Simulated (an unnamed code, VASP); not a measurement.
**TaO3: VASP beside the unnamed code**

```
Ta O
1.0
     3.02835    0.00000    0.00000
    -1.51418    2.62263    0.00000
     0.00000    0.00000   19.25258
Ta O
1 3
Direct
  0.00000 0.00000 0.26627
  0.33333 0.66667 0.32477
  0.66667 0.33333 0.20776
  0.44444 0.55556 0.48422
```

Alike in both runs: task single point; functional PBE; dispersion D3(BJ); k mesh 9 × 9 × 1; occupations gaussian, width 0.1 eV; collinear spin.

|  | VASP | unnamed code |
| --- | --- | --- |
| version | VASP 6.6.1 | unnamed code |
| potentials or method | VASP PAW PBE potentials, release 64 (Ta_pv, O) | scalar-relativistic, plane waves, PAW |
| plane-wave cutoff (eV) | 520 | 420 |
| valence electrons in the cell | 29 | 31 |

```csv
,VASP,unnamed code,unnamed code less VASP
gap on the k mesh at the Fermi level (eV),none,none,-
rms of the force components (eV/Å),0.113,0.142,+0.0284
net moment per atom (μB),0.48,0.48,+0.001
size of the moment on the site where the two differ most (μB),1.58,1.92,+0.346
```

Site moments also hang on the region over which each program counts them. Atom by atom the forces differ by 0.045 eV/Å (rms over components). A gap of «none» marks a metal or a gap that the smearing closes. VASP's potentials hold 29 valence electrons a cell and the unnamed code's 31, so a difference there can come from the potentials and not from the codes.

Neither program's run includes spin-orbit coupling.

Time and hardware:

- unnamed code: 39 s of wall time on 1 thread of an Arm Neoverse V1, started by `dft run input.yaml --threads 1 --pin off --max-ram 3072MiB --backend cpu --events-out ev --progress --plain --runs-dir out`.

Each run was timed once on a host shared with other jobs, which can slow it. A run may also have computed things that aren't shown. The unnamed code was a development build. These times show the scale of the cost.
